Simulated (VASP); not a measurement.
# PbF2 (Fm-3m) in VASP: single point with PBE+D3(BJ)

Aim: the single point of PbF2 with PBE+D3(BJ).

All numbers are computed with VASP 6.6.1; they aren't measurements. Logs are shortened: lines on timing, memory, paths and dates and some standing lists are left out, and cuts for length are marked.

## 1. The cell of the first run

It takes space group Fm-3m (No. 225, cubic). The conventional cell has a = 5.940 Å, b = 5.940 Å, c = 5.940 Å, α = 90.00°, β = 90.00°, γ = 90.00°. Pb (site symmetry m-3m) has 8 F at 2.57 Å within 3.4 Å. Within 3.4 Å of F (site symmetry -43m) lie 4 Pb at 2.57 Å and 6 F at 2.97 Å.

## 2. Single point, PBE+D3(BJ) (17.47 Å³/atom)

File INCAR:

```
SYSTEM = PbF2
PREC = Accurate ; ENCUT = 600
EDIFF = 1E-6 ; ISMEAR = 0
SIGMA = 0.01 ; LREAL = .FALSE.
LASPH = .TRUE. ; NELM = 120
ALGO = Normal ; ISIF = 2
LWAVE = .FALSE. ; LCHARG = .FALSE.
GGA = PE ; IVDW = 12
NBANDS = 21 ; GGA_COMPAT = .FALSE.
```

File KPOINTS:

```
Automatic mesh
0
G
  8 8 8
  0 0 0
```

File POSCAR:

```
PbF2
1.0
    0.0000000000      2.9700000000      2.9700000000
    2.9700000000      0.0000000000      2.9700000000
    2.9700000000      2.9700000000      0.0000000000
Pb F
1 2
Direct
    0.0000000000      0.0000000000      0.0000000000
    0.2500000000      0.2500000000      0.2500000000
    0.7500000000      0.7500000000      0.7500000000
```

Potentials or basis: VASP PAW PBE potentials, release 64 (Pb_d, F).

Launch:

```console
$ cat potpaw_PBE.64/Pb_d/POTCAR potpaw_PBE.64/F/POTCAR > POTCAR
$ mpirun -np 1 vasp_std > vasp.out
```

OUTCAR:

```text
SYSTEM = PbF2
   PREC = Accurate
   ENCUT = 600
   EDIFF = 1E-6
   ISMEAR = 0
   LREAL = .FALSE.
   LASPH = .TRUE.
   NELM = 120
   ISIF = 2
   GGA = PE
   IVDW = 12
 IVDW          = 12

 ion  position               nearest neighbor table
   1  0.000  0.000  0.000-   3 2.57   3 2.57   3 2.57   2 2.57   2 2.57   2 2.57   3 2.57   2 2.57

   2  0.250  0.250  0.250-   1 2.57   1 2.57   1 2.57   1 2.57
   3  0.750  0.750  0.750-   1 2.57   1 2.57   1 2.57   1 2.57

  LATTYP: Found a face centered cubic cell.
 ALAT       =     5.9400000000

  Lattice vectors:

 A1 = (   0.0000000000,   2.9700000000,   2.9700000000)
 A2 = (   2.9700000000,   0.0000000000,   2.9700000000)
 A3 = (   2.9700000000,   2.9700000000,   0.0000000000)

Analysis of symmetry for initial positions (statically):
=====================================================================
 Subroutine PRICEL returns:
 Original cell was already a primitive cell.

 Routine SETGRP: Setting up the symmetry group for a
 face centered cubic supercell.

 Subroutine GETGRP returns: Found 48 space group operations
 (whereof 48 operations were pure point group operations)
 out of a pool of 48 trial point group operations.

The static configuration has the point symmetry O_h .

Analysis of symmetry for dynamics (positions and initial velocities):
=====================================================================
 Subroutine PRICEL returns:
 Original cell was already a primitive cell.

 Routine SETGRP: Setting up the symmetry group for a
 face centered cubic supercell.

 Subroutine GETGRP returns: Found 48 space group operations
 (whereof 48 operations were pure point group operations)
 out of a pool of 48 trial point group operations.

The dynamic configuration has the point symmetry O_h .

 Subroutine INISYM returns: Found 48 space group operations
 (whereof 48 operations are pure point group operations),
 and found     1 'primitive' translations

----------------------------------------------------------------------------------------

                                     Primitive cell

  volume of cell :      52.3961

  direct lattice vectors                    reciprocal lattice vectors
     0.000000000  2.970000000  2.970000000    -0.168350168  0.168350168  0.168350168
     2.970000000  0.000000000  2.970000000     0.168350168 -0.168350168  0.168350168
     2.970000000  2.970000000  0.000000000     0.168350168  0.168350168 -0.168350168

  length of vectors
     4.200214280  4.200214280  4.200214280     0.291591045  0.291591045  0.291591045

  position of ions in fractional coordinates (direct lattice)
     0.000000000  0.000000000  0.000000000
     0.250000000  0.250000000  0.250000000
     0.750000000  0.750000000  0.750000000

  ion indices of the primitive-cell ions
   primitive index   ion index
                 1           1
                 2           2
                 3           3

----------------------------------------------------------------------------------------

 KPOINTS: Automatic mesh

Automatic generation of k-mesh.
 Grid dimensions read from file:
 generate k-points for:    8    8    8

 Generating k-lattice:

  Cartesian coordinates                     Fractional coordinates (reciprocal lattice)
    -0.021043771  0.021043771  0.021043771     0.125000000  0.000000000  0.000000000
     0.021043771 -0.021043771  0.021043771     0.000000000  0.125000000  0.000000000
     0.021043771  0.021043771 -0.021043771     0.000000000  0.000000000  0.125000000

  Length of vectors
     0.036448881  0.036448881  0.036448881

  Shift w.r.t. Gamma in fractional coordinates (k-lattice)
     0.000000000  0.000000000  0.000000000

 Subroutine IBZKPT returns following result:
 ===========================================

 Found     29 irreducible k-points:

 Following reciprocal coordinates:
            Coordinates               Weight
  0.000000  0.000000  0.000000      1.000000
  0.125000  0.000000  0.000000      8.000000
  0.250000  0.000000  0.000000      8.000000
  0.375000  0.000000  0.000000      8.000000
  0.500000  0.000000  0.000000      4.000000
  0.125000  0.125000  0.000000      6.000000
[... 16 lines left out ...]
  0.500000  0.250000  0.125000     48.000000
 -0.375000  0.250000  0.125000     24.000000
 [... further k-points ...]
   k-points           NKPTS =     29   k-points in BZ     NKDIM =     29   number of bands    NBANDS=     21
   number of dos      NEDOS =    301   number of ions     NIONS =      3
   total plane-waves  NPLWV =  46656
   dimension x,y,z NGX =    36 NGY =   36 NGZ =   36
   dimension x,y,z NGXF=    72 NGYF=   72 NGZF=   72
   ions per type =               1   2
   NGX,Y,Z   is equivalent  to a cutoff of  14.25, 14.25, 14.25 a.u.
   NGXF,Y,Z  is equivalent  to a cutoff of  28.50, 28.50, 28.50 a.u.
 SYSTEM =  PbF2
   PREC   = accura    normal or accurate (medium, high low for compatibility)
   ISTART =      0    job   : 0-new  1-cont  2-samecut
   ICHARG =      2    charge: 1-file 2-atom 10-const
   ISPIN  =      1    spin polarized calculation?
   LNONCOLLINEAR =      F non collinear calculations
   LSORBIT =      F    spin-orbit coupling
   LASPH  =      T    aspherical Exc in radial PAW
   ENCUT  =  600.0 eV  44.10 Ry    6.64 a.u.   8.39  8.39  8.39*2*pi/ulx,y,z
   NELM   =    120;   NELMIN=  2; NELMDL= -5     # of ELM steps
   EDIFF  = 0.1E-05   stopping-criterion for ELM
   LREAL  =      F    real-space projection
[... 7 lines left out ...]
   TEBEG  =    0.0;   TEEND  =   0.0 temperature during run
   PSTRESS=    0.0 pullay stress
   NELECT =      28.0000    total number of electrons
   NUPDOWN=      -1.0000    fix difference up-down
   EMIN   =  10.00;   EMAX   =-10.00  energy-range for DOS
   EFERMI =   0.00;   METHOD = LEGACY
   ISMEAR =     0;   SIGMA  =   0.01  broadening in eV -4-tet -1-fermi 0-gaus
   EFERMI_NEDOS =   21; number of points for ismear=-14 and -15
   IALGO  =     38    algorithm
   IMIX   =      4    mixing-type and parameters
     AMIX     =   0.40;   BMIX     =  1.00
     AMIX_MAG =   1.60;   BMIX_MAG =  1.00
  volume/ion in A,a.u.               =      17.47       117.86
  Fermi-wavevector in a.u.,A,eV,Ry     =   1.328498  2.510498 24.013034  1.764908
  Thomas-Fermi vector in A             =   2.457731
   LORBIT       =      0    0 simple, 1 ext, 2 COOP (PROOUT), +10 PAW based schemes
   GGA     = PE    functional components
   LHFCALC =     F    Hartree Fock is set to
   AEXX    =    0.0000 exact exchange contribution
   IVDW    =    12    specifies the selected vdW correction
   LEPSILON=     F    determine dielectric tensor
   LRPA    =     F    only Hartree local field effects (RPA)
 non-spin polarized calculation
 Gauss-broadening in eV      SIGMA  =   0.01
  energy-cutoff  :      600.00
  volume of cell :       52.40
 maximum number of plane-waves:      1807
 NGX is ok and might be reduce to    36

 number of electron      28.0000006 magnetization

 Free energy of the ion-electron system (eV)
  ---------------------------------------------------
  ext. energy  EPLUGINS =         0.00000000
  ---------------------------------------------------
  free energy    TOTEN  =       -14.34268178 eV

  energy without entropy =      -14.34268178  energy(sigma->0) =      -14.34268178

 E-fermi :   1.8880     XC(G=0):  -9.3741

 val. band max:        1.8086361323   @ k =  -0.2500   0.5000   0.2500
 cond. band min:       6.2267572605   @ k =   0.5000   0.5000   0.0000
 fundamental gap:      4.4181211282
 Fermi energy:         1.8880480368

 k-point     1 :       0.0000    0.0000    0.0000
  band No.  band energies     occupation
      1     -19.2364      2.00000
      2     -18.6285      2.00000
      3     -12.6201      2.00000
      4     -12.6201      2.00000
      5     -12.6201      2.00000
      6     -12.5663      2.00000
[... 13 lines left out ...]
     20      16.9464      0.00000
     21      19.2709      0.00000

 k-point     2 :       0.1250    0.0000    0.0000
  band No.  band energies     occupation
      1     -19.2070      2.00000
      2     -18.6551      2.00000
      3     -12.6141      2.00000
      4     -12.6141      2.00000
      5     -12.5890      2.00000
      6     -12.5662      2.00000
[... 13 lines left out ...]
     20      16.5233      0.00000
     21      18.6938      0.00000

 k-point     3 :       0.2500    0.0000    0.0000
  band No.  band energies     occupation
      1     -19.1296      2.00000
      2     -18.7245      2.00000
      3     -12.6050      2.00000
      4     -12.6050      2.00000
      5     -12.5603      2.00000
      6     -12.5603      2.00000
[... 13 lines left out ...]
     20      15.9553      0.00000
     21      17.4629      0.00000

 k-point     4 :       0.3750    0.0000    0.0000
  band No.  band energies     occupation
      1     -19.0301      2.00000
      2     -18.8135      2.00000
      3     -12.6040      2.00000
      4     -12.6040      2.00000
      5     -12.5461      2.00000
      6     -12.5461      2.00000
[... 13 lines left out ...]
     20      15.6356      0.00000
     21      16.4268      0.00000

 k-point     5 :       0.5000    0.0000    0.0000
  band No.  band energies     occupation
      1     -18.9548      2.00000
      2     -18.8837      2.00000
      3     -12.6051      2.00000
      4     -12.6051      2.00000
      5     -12.5388      2.00000
      6     -12.5388      2.00000
[... 13 lines left out ...]
     20      15.5454      0.00000
     21      16.0211      0.00000

 k-point     6 :       0.1250    0.1250    0.0000
  band No.  band energies     occupation
      1     -19.1978      2.00000
      2     -18.6633      2.00000
      3     -12.6080      2.00000
      4     -12.6080      2.00000
      5     -12.5853      2.00000
      6     -12.5708      2.00000
[... 13 lines left out ...]
     20      17.0907      0.00000
     21      18.6835      0.00000

 k-point     7 :       0.2500    0.1250    0.0000
  band No.  band energies     occupation
      1     -19.1381      2.00000
      2     -18.7161      2.00000
      3     -12.5965      2.00000
      4     -12.5965      2.00000
      5     -12.5717      2.00000
      6     -12.5570      2.00000
[... 13 lines left out ...]
     20      16.7976      0.00000
     21      18.2302      0.00000
[... 291 lines left out ...]
      1     -18.9299      2.00000
      2     -18.8923      2.00000
      3     -12.5904      2.00000
      4     -12.5535      2.00000
      5     -12.5460      2.00000
      6     -12.4939      2.00000
[... 13 lines left out ...]
     20      17.2489      0.00000
     21      18.5263      0.00000

 k-point    21 :       0.5000    0.5000    0.0000
  band No.  band energies     occupation
      1     -18.9629      2.00000
      2     -18.8571      2.00000
      3     -12.6013      2.00000
      4     -12.5427      2.00000
      5     -12.5348      2.00000
      6     -12.5348      2.00000
[... 13 lines left out ...]
     20      18.5048      0.00000
     21      19.0959      0.00000

 k-point    22 :       0.3750    0.2500    0.1250
  band No.  band energies     occupation
      1     -19.0751      2.00000
      2     -18.7701      2.00000
      3     -12.5865      2.00000
      4     -12.5818      2.00000
      5     -12.5712      2.00000
      6     -12.5427      2.00000
[... 13 lines left out ...]
     20      17.0977      0.00000
     21      17.9326      0.00000

 k-point    23 :       0.5000    0.2500    0.1250
  band No.  band energies     occupation
      1     -18.9958      2.00000
      2     -18.8388      2.00000
      3     -12.5865      2.00000
      4     -12.5781      2.00000
      5     -12.5540      2.00000
      6     -12.5212      2.00000
[... 13 lines left out ...]
     20      17.6512      0.00000
     21      18.2019      0.00000

 k-point    24 :      -0.3750    0.2500    0.1250
  band No.  band energies     occupation
      1     -18.9327      2.00000
      2     -18.8971      2.00000
      3     -12.5866      2.00000
      4     -12.5797      2.00000
      5     -12.5425      2.00000
      6     -12.5125      2.00000
[... 13 lines left out ...]
     20      17.8561      0.00000
     21      18.3325      0.00000

 [... further k-points ...]

------------------------ aborting loop because EDIFF is reached ----------------------------------------

 Edisp (eV)   -0.45753

 E8    (eV) :    -0.1971

  FORCE on cell =-STRESS in cart. coord.  units (eV):
  Direction    XX          YY          ZZ          XY          YZ          ZX
  --------------------------------------------------------------------------------------
  -------------------------------------------------------------------------------------
  Total       0.18645     0.18645     0.18645     0.00000     0.00000     0.00000
  in kB       5.70135     5.70135     5.70135     0.00000     0.00000     0.00000
  external pressure =        5.70 kB  Pullay stress =        0.00 kB

 VOLUME and BASIS-vectors are now :
 -----------------------------------------------------------------------------
  energy-cutoff  :      600.00
  volume of cell :       52.40
      direct lattice vectors                 reciprocal lattice vectors
     0.000000000  2.970000000  2.970000000    -0.168350168  0.168350168  0.168350168
     2.970000000  0.000000000  2.970000000     0.168350168 -0.168350168  0.168350168
     2.970000000  2.970000000  0.000000000     0.168350168  0.168350168 -0.168350168

 POSITION                                       TOTAL-FORCE (eV/Angst)
 -----------------------------------------------------------------------------------
      0.00000      0.00000      0.00000        -0.000000     -0.000000     -0.000000
      1.48500      1.48500      1.48500         0.000000      0.000000      0.000000
      4.45500      4.45500      4.45500        -0.000000     -0.000000      0.000000
 -----------------------------------------------------------------------------------
    total drift:                                0.000000      0.000000      0.000000

  FREE ENERGIE OF THE ION-ELECTRON SYSTEM (eV)
  ---------------------------------------------------
  free  energy   TOTEN  =       -14.8002096722 eV

  energy  without entropy=      -14.8002096722  energy(sigma->0) =      -14.80020967
```

Wall time 47 s (1 thread of Intel Xeon (Emerald Rapids), shared host); peak memory 0.23 GiB.

Results:

- Free energy: -14.8002 eV
- Pressure: 0.6 GPa
- Band gap on the k mesh: 4.42 eV (least direct gap 4.56 eV)
- Dispersion energy per atom: -0.153 eV

Caveat: spin-orbit coupling is left out, which moves the levels of the heavy elements. A k mesh can miss the band edges.
